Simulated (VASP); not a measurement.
# Ag (Im-3m) in VASP: settings compared, part 2 of 3

VASP 6.6.1. Earlier steps stand in the parts before.

**3. Relaxation of cell and atoms, PBEsol-based screened hybrid with 25 % exact exchange**

This run uses another cell than the first one, of 18.15 Å³/atom.

POSCAR

```
Ag
1.0
   -1.6556540000      1.6556540000      1.6556540000
    1.6556540000     -1.6556540000      1.6556540000
    1.6556540000      1.6556540000     -1.6556540000
Ag
1
Direct
    0.0000000000      0.0000000000      0.0000000000
```

INCAR.step1

```
SYSTEM = Ag
PREC     = Accurate       ! precision mode
ENCUT    = 600            ! plane-wave cutoff, eV
EDIFF    = 1E-5           ! SCF threshold, eV
ISMEAR   = -1             ! smearing method
SIGMA    = 0.05           ! smearing width, eV
LREAL    = .False.        ! projectors in reciprocal space
LASPH    = .True.         ! aspherical terms in the spheres
NELM     = 80             ! most SCF steps
ALGO     = Normal         ! electronic algorithm
LWAVE    = .True.         ! write WAVECAR
LCHARG   = .False.        ! write CHGCAR
GGA      = PE             ! functional
NBANDS   = 12             ! bands
```

INCAR.step2

```
SYSTEM = Ag
PREC     = Accurate       ! precision mode
ENCUT    = 600            ! plane-wave cutoff, eV
EDIFF    = 1E-6           ! SCF threshold, eV
ISMEAR   = -1             ! smearing method
SIGMA    = 0.05           ! smearing width, eV
LREAL    = .False.        ! projectors in reciprocal space
LASPH    = .True.         ! aspherical terms in the spheres
NELM     = 80             ! most SCF steps
ALGO     = Normal         ! electronic algorithm
ISIF     = 3              ! what is computed and relaxed
LWAVE    = .False.        ! write WAVECAR
LCHARG   = .False.        ! write CHGCAR
GGA      = PS             ! functional
LHFCALC  = .True.         ! exact exchange
AEXX     = 0.25           ! exact-exchange fraction
HFSCREEN = 0.207          ! screening, 1/A
PRECFOCK = Normal       
IBRION   = 2              ! ionic algorithm
NSW      = 60             ! ionic steps
EDIFFG   = -0.01          ! ionic threshold
ISTART   = 1
```

KPOINTS

```
regular mesh
0
Gamma
  6 6 6
  0 0 0
```

Potentials or basis: VASP PAW PBE potentials, release 64 (Ag).

On the command line:

```
> cat potpaw_PBE.64/Ag/POTCAR > POTCAR
> cp INCAR.step1 INCAR
> mpirun -np 1 vasp_std > vasp.out
> cp INCAR.step2 INCAR
> mpirun -np 1 vasp_std > vasp.out
```

OUTCAR:

```text
SYSTEM = Ag
   PREC = Accurate
   ENCUT = 600
   EDIFF = 1E-6
   ISMEAR = -1
   LREAL = .False.
   LASPH = .True.
   NELM = 80
   ISIF = 3
   GGA = PS
   LHFCALC = .True.
   AEXX = 0.25
   HFSCREEN = 0.207
   PRECFOCK = Normal
   IBRION = 2
   NSW = 60
   EDIFFG = -0.01
   ISTART = 1

 ion  position               nearest neighbor table
   1  0.000  0.000  0.000-

  LATTYP: Found a body centered cubic cell.
 ALAT       =     3.3113080000

  Lattice vectors:

 A1 = (  -1.6556540000,   1.6556540000,   1.6556540000)
 A2 = (   1.6556540000,  -1.6556540000,   1.6556540000)
 A3 = (   1.6556540000,   1.6556540000,  -1.6556540000)

Analysis of symmetry for initial positions (statically):
=====================================================================
 Subroutine PRICEL returns:
 Original cell was already a primitive cell.

 Routine SETGRP: Setting up the symmetry group for a
 body centered cubic supercell.

 Subroutine GETGRP returns: Found 48 space group operations
 (whereof 48 operations were pure point group operations)
 out of a pool of 48 trial point group operations.

The static configuration has the point symmetry O_h .

Analysis of symmetry for dynamics (positions and initial velocities):
=====================================================================
 Subroutine PRICEL returns:
 Original cell was already a primitive cell.

 Routine SETGRP: Setting up the symmetry group for a
 body centered cubic supercell.

 Subroutine GETGRP returns: Found 48 space group operations
 (whereof 48 operations were pure point group operations)
 out of a pool of 48 trial point group operations.

The dynamic configuration has the point symmetry O_h .

 Subroutine INISYM returns: Found 48 space group operations
 (whereof 48 operations are pure point group operations),
 and found     1 'primitive' translations

----------------------------------------------------------------------------------------

                                     Primitive cell

  volume of cell :      18.1538

  direct lattice vectors                    reciprocal lattice vectors
    -1.655654000  1.655654000  1.655654000     0.000000000  0.301995465  0.301995465
     1.655654000 -1.655654000  1.655654000     0.301995465  0.000000000  0.301995465
     1.655654000  1.655654000 -1.655654000     0.301995465  0.301995465  0.000000000

  length of vectors
     2.867676848  2.867676848  2.867676848     0.427086083  0.427086083  0.427086083

  position of ions in fractional coordinates (direct lattice)
     0.000000000  0.000000000  0.000000000

  ion indices of the primitive-cell ions
   primitive index   ion index
                 1           1

----------------------------------------------------------------------------------------

 KPOINTS: regular mesh

Automatic generation of k-mesh.
 Grid dimensions read from file:
 generate k-points for:    6    6    6

 Generating k-lattice:

  Cartesian coordinates                     Fractional coordinates (reciprocal lattice)
     0.000000000  0.050332578  0.050332578     0.166666667  0.000000000  0.000000000
     0.050332578  0.000000000  0.050332578     0.000000000  0.166666667  0.000000000
     0.050332578  0.050332578  0.000000000     0.000000000  0.000000000  0.166666667

  Length of vectors
     0.071181014  0.071181014  0.071181014

  Shift w.r.t. Gamma in fractional coordinates (k-lattice)
     0.000000000  0.000000000  0.000000000

 Subroutine IBZKPT returns following result:
 ===========================================

 Found     16 irreducible k-points:

 Following reciprocal coordinates:
            Coordinates               Weight
  0.000000  0.000000  0.000000      1.000000
  0.166667  0.000000  0.000000     12.000000
  0.333333  0.000000  0.000000     12.000000
  0.500000  0.000000  0.000000      6.000000
  0.166667  0.166667  0.000000     24.000000
  0.333333  0.166667  0.000000     48.000000
[... 8 lines left out ...]
  0.500000  0.500000  0.333333     12.000000
  0.500000  0.500000  0.500000      1.000000
   k-points           NKPTS =     16   k-points in BZ     NKDIM =    216   number of bands    NBANDS=      9
   number of dos      NEDOS =    301   number of ions     NIONS =      1
   total plane-waves  NPLWV =  13824
   dimension x,y,z NGX =    24 NGY =   24 NGZ =   24
   dimension x,y,z NGXF=    48 NGYF=   48 NGZF=   48
   ions per type =               1
   NGX,Y,Z   is equivalent  to a cutoff of  13.91, 13.91, 13.91 a.u.
   NGXF,Y,Z  is equivalent  to a cutoff of  27.83, 27.83, 27.83 a.u.
 SYSTEM =  Ag
   PREC   = accura    normal or accurate (medium, high low for compatibility)
   ISTART =      1    job   : 0-new  1-cont  2-samecut
   ICHARG =      0    charge: 1-file 2-atom 10-const
   ISPIN  =      1    spin polarized calculation?
   LNONCOLLINEAR =      F non collinear calculations
   LSORBIT =      F    spin-orbit coupling
   LASPH  =      T    aspherical Exc in radial PAW
   ENCUT  =  600.0 eV  44.10 Ry    6.64 a.u.   5.73  5.73  5.73*2*pi/ulx,y,z
   NELM   =     80;   NELMIN=  2; NELMDL=  0     # of ELM steps
   EDIFF  = 0.1E-05   stopping-criterion for ELM
   LREAL  =      F    real-space projection
   EDIFFG = -.1E-01   stopping-criterion for IOM
   NSW    =     60    number of steps for IOM
   IBRION =      2    ionic relax: 0-MD 1-quasi-New 2-CG
   NFREE  =      1    steps in history (QN), initial steepest desc. (CG)
   ISIF   =      3    stress and relaxation
   ISYM   =      3    0-nonsym 1-usesym 2-fastsym
   POTIM  = 0.5000    time-step for ionic-motion
   TEBEG  =    0.0;   TEEND  =   0.0 temperature during run
   PSTRESS=    0.0 pullay stress
   NELECT =      11.0000    total number of electrons
   NUPDOWN=      -1.0000    fix difference up-down
   EMIN   =  10.00;   EMAX   =-10.00  energy-range for DOS
   EFERMI =   0.00;   METHOD = LEGACY
   ISMEAR =    -1;   SIGMA  =   0.05  broadening in eV -4-tet -1-fermi 0-gaus
   EFERMI_NEDOS =   21; number of points for ismear=-14 and -15
   IALGO  =     38    algorithm
   IMIX   =      1    mixing-type and parameters
     AMIX     =   0.40;   BMIX     =  1.00
     AMIX_MAG =   1.60;   BMIX_MAG =  1.00
  volume/ion in A,a.u.               =      18.15       122.51
  Fermi-wavevector in a.u.,A,eV,Ry     =   1.385318  2.617871 26.111022  1.919106
  Thomas-Fermi vector in A             =   2.509739
   LORBIT       =      0    0 simple, 1 ext, 2 COOP (PROOUT), +10 PAW based schemes
   GGA     = PS    functional components
   LHFCALC =     T    Hartree Fock is set to
   PRECFOCK=normal    Normal, Fast or Accurate (Low or Medium for compatibility)
   ENCUT4O =  -1.0   cutoff for four orbital integrals eV
   NKREDX  =     1    reduce k-point grid by
   NKREDY  =     1    reduce k-point grid by
   NKREDZ  =     1    reduce k-point grid by
   AEXX    =    0.2500 exact exchange contribution
   HFSCREEN=    0.2070 screening length (either q_TF or 0.3 A-1)
   HFSCREENC=   0.2070 screening length for correlation (either q_TF or 0.3 A-1)
   ENCUTFOCK=  -1.0 apply spherical cutoff to Coloumb kernel
   IVDW    =     0    specifies the selected vdW correction
   LEPSILON=     F    determine dielectric tensor
   LRPA    =     F    only Hartree local field effects (RPA)
 conjugate gradient relaxation of ions
 non-spin polarized calculation
  energy-cutoff  :      600.00
  volume of cell :       18.15
 maximum number of plane-waves:       620
  NGX = 18; NGY = 18; NGZ = 18

--------------------------------------- Ionic step        1  -------------------------------------------

 number of electron      11.0000001 magnetization

 Free energy of the ion-electron system (eV)
  ---------------------------------------------------
  ext. energy  EPLUGINS =         0.00000000
  ---------------------------------------------------
  free energy    TOTEN  =        -3.11770979 eV

  energy without entropy =       -3.10135303  energy(sigma->0) =       -3.10953141

 E-fermi :   7.4210     XC(G=0):  -9.8128

 val. band max:        7.3958127626   @ k =   0.5000   0.0000   0.0000
 cond. band min:       7.4498604303   @ k =   0.3333   0.1667   0.0000
 fundamental gap:      0.0540476677
 Fermi energy:         7.4210027105

 k-point     1 :       0.0000    0.0000    0.0000
  band No.  band energies     occupation
      1      -0.9212      2.00000
      2       1.2901      2.00000
      3       1.2901      2.00000
      4       1.2901      2.00000
      5       2.5460      2.00000
      6       2.5460      2.00000
      7      26.0039      0.00000
      8      26.0039      0.00000
      9      26.0039      0.00000
[... 245 lines left out ...]
  energy  without entropy=       -3.1208164615  energy(sigma->0) =       -3.12775930

--------------------------------------- Ionic step        3  -------------------------------------------

 number of electron      10.9999999 magnetization

 Free energy of the ion-electron system (eV)
  ---------------------------------------------------
  ext. energy  EPLUGINS =         0.00000000
  ---------------------------------------------------
  free energy    TOTEN  =        -3.13768227 eV

  energy without entropy =       -3.12362561  energy(sigma->0) =       -3.13065394

 E-fermi :   8.2651     XC(G=0): -10.1047

 val. band max:        8.0561996864   @ k =   0.5000   0.0000   0.0000
 cond. band min:       8.3041189961   @ k =   0.3333   0.1667   0.0000
 fundamental gap:      0.2479193097
 Fermi energy:         8.2651386392

 k-point     1 :       0.0000    0.0000    0.0000
  band No.  band energies     occupation
      1      -0.5793      2.00000
      2       1.8877      2.00000
      3       1.8877      2.00000
      4       1.8877      2.00000
      5       3.2828      2.00000
      6       3.2828      2.00000
      7      27.1328      0.00000
      8      27.1328      0.00000
      9      27.1328      0.00000
[... 206 lines left out ...]
  FREE ENERGIE OF THE ION-ELECTRON SYSTEM (eV)
  ---------------------------------------------------
  free  energy   TOTEN  =        -3.1376822716 eV

  energy  without entropy=       -3.1236256133  energy(sigma->0) =       -3.13065394

 reached required accuracy - stopping structural energy minimisation
```

Run time: 14 min. Hardware: 1 thread of Intel Xeon 6975P-C (Granite Rapids), shared host; peak memory 0.26 GiB.

Results:

```yaml
Free_energy: -3.1377 eV
Relaxed_volume: 17.03 Å³/atom
Relaxed_cell: a = 2.807 Å, b = 2.807 Å, c = 2.807 Å, α = 109.47°, β = 109.47°, γ = 109.47°
Space_group_after_relaxing_to_0.1_Å: Im-3m (No. 229)
Energy_gained_by_relaxing: 20.0 meV/atom
Ionic_steps: 3
Pressure_after_relaxing: 0.0 GPa
Band_gap_on_the_k_mesh: zero (an odd number of electrons rules out a gap without spin polarisation)
```

Step by step:
| step | energy change (eV) | largest force (eV/Å) | pressure (GPa) | volume (Å³) |
| --- | --- | --- | --- | --- |
| 1 | 0.0000 | 0.0000 | -5.19 | 18.15 |
| 2 | -0.0170 | 0.0000 | 2.51 | 16.65 |
| 3 | -0.0200 | 0.0000 | 0.03 | 17.03 |

Final structure:
```
Ag
1.0
    -1.62081    1.62081    1.62081
     1.62081   -1.62081    1.62081
     1.62081    1.62081   -1.62081
Ag
1
Direct
  0.00000 0.00000 0.00000
```

Caveat: the k points lie up to 0.46 Å⁻¹ apart in the final cell, too coarse for converged energies and pressures of a metal; the PAW data sets were made with another functional, which shifts forces and pressure a little.

(Part 2 of 3 ends here.)

The gap in the log of VASP goes by the Fermi energy; the results here count the filled bands.